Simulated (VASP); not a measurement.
# Ge (P6_3/mmc) in VASP: settings compared

The runs below take Ge through single point, with PBEsol+D3(BJ), PBEsol, BLYP+D3(BJ).

All numbers are computed with VASP 6.6.1; they aren't measurements. Logs are shortened: lines on timing, memory, paths and dates and some standing lists are left out, and cuts for length are marked.

### Step 1. The cell of the first run

It takes space group P6_3/mmc (No. 194, hexagonal). Conventional cell: a = 3.965 Å, b = 3.965 Å, c = 6.525 Å, α = 90.00°, β = 90.00°, γ = 120.00°. Within 3.2 Å of Ge (site symmetry 3m) lie 4 Ge at 2.43 to 2.44 Å.

This isn't the form of Ge at room conditions, which is diamond.

### Step 2. Single point, PBEsol+D3(BJ)

The input, INCAR:

```
  ALGO = Normal
  EDIFF = 1E-6
  ENCUT = 520
  GGA = PS
  ISIF = 2
  ISMEAR = -1
  IVDW = 12
  LASPH = True
  LCHARG = False
  LREAL = False
  LWAVE = False
  NBANDS = 36
  NELM = 80
  PREC = Accurate
  SIGMA = 0.15
```

The input, KPOINTS:

```
k-points
0
Gamma
  7 7 4
```

The input, POSCAR:

```
Ge
1.0
    3.9652875187      0.0000000000      0.0000000000
   -1.9826437593      3.4340397245      0.0000000000
    0.0000000000      0.0000000000      6.5250145629
Ge
4
Direct
    0.6666666667      0.3333333333      0.0627694306
    0.3333333333      0.6666666667      0.5627694306
    0.6666666667      0.3333333333      0.4372305694
    0.3333333333      0.6666666667      0.9372305694
```

Potentials or basis: VASP PAW PBE potentials, release 64 (Ge_d).

Launch:

```bash
> cat potpaw_PBE.64/Ge_d/POTCAR > POTCAR
> mpirun -np 1 vasp_std > vasp.out
```

OUTCAR:

```text
EDIFF = 1E-6
   ENCUT = 520
   GGA = PS
   ISIF = 2
   ISMEAR = -1
   IVDW = 12
   LASPH = True
   LREAL = False
   NELM = 80
   PREC = Accurate
 IVDW          = 12

 ion  position               nearest neighbor table
   1  0.667  0.333  0.063-   4 2.43   4 2.43   4 2.43   3 2.44
   2  0.333  0.667  0.563-   3 2.43   3 2.43   3 2.43   4 2.44
   3  0.667  0.333  0.437-   2 2.43   2 2.43   2 2.43   1 2.44
   4  0.333  0.667  0.937-   1 2.43   1 2.43   1 2.43   2 2.44

  LATTYP: Found a hexagonal cell.
 ALAT       =     3.9652875187
 C/A-ratio  =     1.6455337809

  Lattice vectors:

 A1 = (   3.9652875187,   0.0000000000,   0.0000000000)
 A2 = (  -1.9826437593,   3.4340397245,   0.0000000000)
 A3 = (   0.0000000000,   0.0000000000,   6.5250145629)

Analysis of symmetry for initial positions (statically):
=====================================================================
 Subroutine PRICEL returns:
 Original cell was already a primitive cell.

 Routine SETGRP: Setting up the symmetry group for a
 hexagonal supercell.

 Subroutine GETGRP returns: Found 24 space group operations
 (whereof 12 operations were pure point group operations)
 out of a pool of 24 trial point group operations.

The static configuration has the point symmetry D_3d.
 The point group associated with its full space group is D_6h.

Analysis of symmetry for dynamics (positions and initial velocities):
=====================================================================
 Subroutine PRICEL returns:
 Original cell was already a primitive cell.

 Routine SETGRP: Setting up the symmetry group for a
 hexagonal supercell.

 Subroutine GETGRP returns: Found 24 space group operations
 (whereof 12 operations were pure point group operations)
 out of a pool of 24 trial point group operations.

The dynamic configuration has the point symmetry D_3d.
 The point group associated with its full space group is D_6h.

 Subroutine INISYM returns: Found 24 space group operations
 (whereof 12 operations are pure point group operations),
 and found     1 'primitive' translations

----------------------------------------------------------------------------------------

                                     Primitive cell

  volume of cell :      88.8508

  direct lattice vectors                    reciprocal lattice vectors
     3.965287519  0.000000000  0.000000000     0.252188522  0.145601111  0.000000000
    -1.982643759  3.434039724  0.000000000     0.000000000  0.291202223  0.000000000
     0.000000000  0.000000000  6.525014563     0.000000000  0.000000000  0.153256363

  length of vectors
     3.965287519  3.965287519  6.525014563     0.291202223  0.291202223  0.153256363

  position of ions in fractional coordinates (direct lattice)
     0.666666667  0.333333333  0.062769431
     0.333333333  0.666666667  0.562769431
     0.666666667  0.333333333  0.437230569
     0.333333333  0.666666667  0.937230569

  ion indices of the primitive-cell ions
   primitive index   ion index
                 1           1
                 2           2
                 3           3
                 4           4

----------------------------------------------------------------------------------------

 KPOINTS: k-points

Automatic generation of k-mesh.
 Grid dimensions read from file:
 generate k-points for:    7    7    4

 Generating k-lattice:

  Cartesian coordinates                     Fractional coordinates (reciprocal lattice)
     0.036026932  0.020800159  0.000000000     0.142857143  0.000000000  0.000000000
     0.000000000  0.041600318  0.000000000     0.000000000  0.142857143  0.000000000
     0.000000000  0.000000000  0.038314091     0.000000000  0.000000000  0.250000000

  Length of vectors
     0.041600318  0.041600318  0.038314091

  Shift w.r.t. Gamma in fractional coordinates (k-lattice)
     0.000000000  0.000000000  0.000000000

 Subroutine IBZKPT returns following result:
 ===========================================

 Found     24 irreducible k-points:

 Following reciprocal coordinates:
            Coordinates               Weight
  0.000000  0.000000  0.000000      1.000000
  0.142857 -0.000000  0.000000      6.000000
  0.285714 -0.000000  0.000000      6.000000
  0.428571 -0.000000  0.000000      6.000000
  0.142857  0.142857  0.000000      6.000000
  0.285714  0.142857  0.000000     12.000000
[... 16 lines left out ...]
  0.428571  0.142857  0.500000      6.000000
  0.285714  0.285714  0.500000      6.000000
   k-points           NKPTS =     24   k-points in BZ     NKDIM =     24   number of bands    NBANDS=     36
   number of dos      NEDOS =    301   number of ions     NIONS =      4
   total plane-waves  NPLWV =  45000
   dimension x,y,z NGX =    30 NGY =   30 NGZ =   50
   dimension x,y,z NGXF=    60 NGYF=   60 NGZF=  100
   ions per type =               4
   NGX,Y,Z   is equivalent  to a cutoff of  12.58, 12.58, 12.74 a.u.
   NGXF,Y,Z  is equivalent  to a cutoff of  25.16, 25.16, 25.48 a.u.
 SYSTEM =  unknown system
   PREC   = accura    normal or accurate (medium, high low for compatibility)
   ISTART =      0    job   : 0-new  1-cont  2-samecut
   ICHARG =      2    charge: 1-file 2-atom 10-const
   ISPIN  =      1    spin polarized calculation?
   LNONCOLLINEAR =      F non collinear calculations
   LSORBIT =      F    spin-orbit coupling
   LASPH  =      T    aspherical Exc in radial PAW
   ENCUT  =  520.0 eV  38.22 Ry    6.18 a.u.   7.37  7.37 12.13*2*pi/ulx,y,z
   NELM   =     80;   NELMIN=  2; NELMDL= -5     # of ELM steps
   EDIFF  = 0.1E-05   stopping-criterion for ELM
   LREAL  =      F    real-space projection
   EDIFFG = 0.1E-04   stopping-criterion for IOM
   NSW    =      0    number of steps for IOM
   IBRION =     -1    ionic relax: 0-MD 1-quasi-New 2-CG
   NFREE  =      0    steps in history (QN), initial steepest desc. (CG)
   ISIF   =      2    stress and relaxation
   ISYM   =      2    0-nonsym 1-usesym 2-fastsym
   POTIM  = 0.5000    time-step for ionic-motion
   TEBEG  =    0.0;   TEEND  =   0.0 temperature during run
   PSTRESS=    0.0 pullay stress
   NELECT =      56.0000    total number of electrons
   NUPDOWN=      -1.0000    fix difference up-down
   EMIN   =  10.00;   EMAX   =-10.00  energy-range for DOS
   EFERMI =   0.00;   METHOD = LEGACY
   ISMEAR =    -1;   SIGMA  =   0.15  broadening in eV -4-tet -1-fermi 0-gaus
   EFERMI_NEDOS =   21; number of points for ismear=-14 and -15
   IALGO  =     38    algorithm
   IMIX   =      4    mixing-type and parameters
     AMIX     =   0.40;   BMIX     =  1.00
     AMIX_MAG =   1.60;   BMIX_MAG =  1.00
  volume/ion in A,a.u.               =      22.21       149.90
  Fermi-wavevector in a.u.,A,eV,Ry     =   1.403623  2.652462 26.805604  1.970156
  Thomas-Fermi vector in A             =   2.526266
   LORBIT       =      0    0 simple, 1 ext, 2 COOP (PROOUT), +10 PAW based schemes
   GGA     = PS    functional components
   LHFCALC =     F    Hartree Fock is set to
   AEXX    =    0.0000 exact exchange contribution
   IVDW    =    12    specifies the selected vdW correction
   LEPSILON=     F    determine dielectric tensor
   LRPA    =     F    only Hartree local field effects (RPA)
 non-spin polarized calculation
  energy-cutoff  :      520.00
  volume of cell :       88.85
 maximum number of plane-waves:      2436
 NGX is ok and might be reduce to    30

 number of electron      56.0000042 magnetization

 Free energy of the ion-electron system (eV)
  ---------------------------------------------------
  ext. energy  EPLUGINS =         0.00000000
  ---------------------------------------------------
  free energy    TOTEN  =       -19.66320548 eV

  energy without entropy =      -19.63648142  energy(sigma->0) =      -19.64984345

 E-fermi :   5.0942     XC(G=0): -10.2152

 val. band max:        4.9983536830   @ k =   0.0000   0.0000   0.0000
 cond. band min:       5.2056274054   @ k =   0.0000   0.0000   0.2500
 fundamental gap:      0.2072737224
 Fermi energy:         5.0941661289

 k-point     1 :       0.0000    0.0000    0.0000
  band No.  band energies     occupation
      1     -19.7876      2.00000
      2     -19.7876      2.00000
      3     -19.7493      2.00000
      4     -19.7459      2.00000
      5     -19.7459      2.00000
      6     -19.7341      2.00000
[... 28 lines left out ...]
     35       9.6912      0.00000
     36      11.0807      0.00000

 k-point     2 :       0.1429   -0.0000    0.0000
  band No.  band energies     occupation
      1     -19.7995      2.00000
      2     -19.7916      2.00000
      3     -19.7606      2.00000
      4     -19.7529      2.00000
      5     -19.7457      2.00000
      6     -19.7207      2.00000
[... 28 lines left out ...]
     35      10.5660      0.00000
     36      11.0059      0.00000

 k-point     3 :       0.2857   -0.0000    0.0000
  band No.  band energies     occupation
      1     -19.8092      2.00000
      2     -19.7964      2.00000
      3     -19.7772      2.00000
      4     -19.7632      2.00000
      5     -19.7388      2.00000
      6     -19.7080      2.00000
[... 28 lines left out ...]
     35      12.0397      0.00000
     36      12.1264      0.00000

 k-point     4 :       0.4286   -0.0000    0.0000
  band No.  band energies     occupation
      1     -19.8064      2.00000
      2     -19.7977      2.00000
      3     -19.7920      2.00000
      4     -19.7685      2.00000
      5     -19.7241      2.00000
      6     -19.7026      2.00000
[... 28 lines left out ...]
     35      12.3451      0.00000
     36      13.4537      0.00000

 k-point     5 :       0.1429    0.1429    0.0000
  band No.  band energies     occupation
      1     -19.8064      2.00000
      2     -19.8000      2.00000
      3     -19.7708      2.00000
      4     -19.7652      2.00000
      5     -19.7367      2.00000
      6     -19.7128      2.00000
[... 655 lines left out ...]
 k-point    22 :       0.2857    0.1429    0.5000
  band No.  band energies     occupation
      1     -19.7926      2.00000
      2     -19.7926      2.00000
      3     -19.7808      2.00000
      4     -19.7808      2.00000
      5     -19.7220      2.00000
      6     -19.7220      2.00000
[... 28 lines left out ...]
     35      11.3715      0.00000
     36      11.3715      0.00000

 k-point    23 :       0.4286    0.1429    0.5000
  band No.  band energies     occupation
      1     -19.7951      2.00000
      2     -19.7951      2.00000
      3     -19.7808      2.00000
      4     -19.7808      2.00000
      5     -19.7153      2.00000
      6     -19.7153      2.00000
[... 28 lines left out ...]
     35      13.2259      0.00000
     36      13.2259      0.00000

 k-point    24 :       0.2857    0.2857    0.5000
  band No.  band energies     occupation
      1     -19.8028      2.00000
      2     -19.8028      2.00000
      3     -19.7809      2.00000
      4     -19.7809      2.00000
      5     -19.7115      2.00000
      6     -19.7115      2.00000
[... 28 lines left out ...]
     35      11.1981      0.00000
     36      11.1981      0.00000

------------------------ aborting loop because EDIFF is reached ----------------------------------------

 Edisp (eV)   -1.11425

 E8    (eV) :    -0.7442

  FORCE on cell =-STRESS in cart. coord.  units (eV):
  Direction    XX          YY          ZZ          XY          YZ          ZX
  --------------------------------------------------------------------------------------
  -------------------------------------------------------------------------------------
  Total      -0.06722    -0.06722    -0.06691    -0.00000    -0.00000     0.00000
  in kB      -1.21214    -1.21214    -1.20657    -0.00000    -0.00000     0.00000
  external pressure =       -1.21 kB  Pullay stress =        0.00 kB

 VOLUME and BASIS-vectors are now :
 -----------------------------------------------------------------------------
  energy-cutoff  :      520.00
  volume of cell :       88.85
      direct lattice vectors                 reciprocal lattice vectors
     3.965287519  0.000000000  0.000000000     0.252188522  0.145601111  0.000000000
    -1.982643759  3.434039724  0.000000000     0.000000000  0.291202223  0.000000000
     0.000000000  0.000000000  6.525014563     0.000000000  0.000000000  0.153256363

 POSITION                                       TOTAL-FORCE (eV/Angst)
 -----------------------------------------------------------------------------------
      1.98264      1.14468      0.40957         0.000000      0.000000     -0.001084
     -0.00000      2.28936      3.67208         0.000000      0.000000     -0.001084
      1.98264      1.14468      2.85294        -0.000000     -0.000000      0.001084
     -0.00000      2.28936      6.11544        -0.000000     -0.000000      0.001084
 -----------------------------------------------------------------------------------
    total drift:                               -0.000000      0.000000      0.000000

  FREE ENERGIE OF THE ION-ELECTRON SYSTEM (eV)
  ---------------------------------------------------
  free  energy   TOTEN  =       -20.7774528759 eV

  energy  without entropy=      -20.7507288162  energy(sigma->0) =      -20.76409085
```

Run time: 48 s. Hardware: 1 thread of Intel Xeon Platinum 8488C (Sapphire Rapids), shared host; peak memory 0.22 GiB.

Results:

```yaml
Free_energy: -20.7775 eV
Pressure: -0.1 GPa
Band_gap_on_the_k_mesh: zero (bands 28 and 29 overlap by 0.02 eV)
Dispersion_energy_per_atom: -0.279 eV
```

Caveat: semilocal functionals underestimate gaps, and a narrow one can read as zero; the PAW data sets were made with another functional, which shifts forces and pressure a little.

(Part 1 of 3 ends here.)

The gap in the log of VASP goes by the Fermi energy; the results here count the filled bands.